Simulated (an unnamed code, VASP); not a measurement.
TiN: VASP beside the unnamed code

```
Ti N
1.0
     0.00000    2.08588    2.08588
     2.08588    0.00000    2.08588
     2.08588    2.08588    0.00000
Ti N
1 1
Direct
  0.00000 0.00000 0.00000
  0.50000 0.50000 0.50000
```

Alike in both runs: task relaxation of cell and atoms; functional LDA; k mesh 24 × 24 × 24; occupations fermi-dirac, width 0.15 eV; no spin polarisation.

|  | VASP | unnamed code |
| --- | --- | --- |
| version | VASP 6.6.1 | unnamed code |
| potentials or method | VASP PAW LDA potentials, release 64 (Ti_sv, N), cutoff 600 eV | scalar-relativistic, plane waves, PAW |
| valence electrons in the cell | 17 | 17 |

The unnamed code gave:

```
gap on the k mesh at the Fermi level, each at its own relaxed structure (eV) : none
relaxed volume (Å³/atom)                                                     : 9.08
relaxed cell length with the largest relative difference (Å)                 : 2.951
```

**Question.** Estimate VASP's values.

**Answer.** gap on the k mesh at the Fermi level, each at its own relaxed structure (eV): none; relaxed volume (Å³/atom): 9.11; relaxed cell length with the largest relative difference (Å): 2.954.

LDA's correlation is that of Perdew and Zunger in VASP and of Perdew and Wang (1992) in the unnamed code. A gap of «none» marks a metal or a gap that the smearing closes.

How long it took:

- unnamed code: 6.5 s of wall time on 4 threads of an Intel Xeon Platinum 8375C (Ice Lake), started by `dft run input.yaml --threads 4 --pin off --max-ram 10240MiB --backend cpu --events-out ev --progress --plain --runs-dir out`.

Each time is that of a single run on a host shared with other jobs, which can slow it. The unnamed code's time covers its whole relaxation, of 4 steps. The unnamed code was a development build.
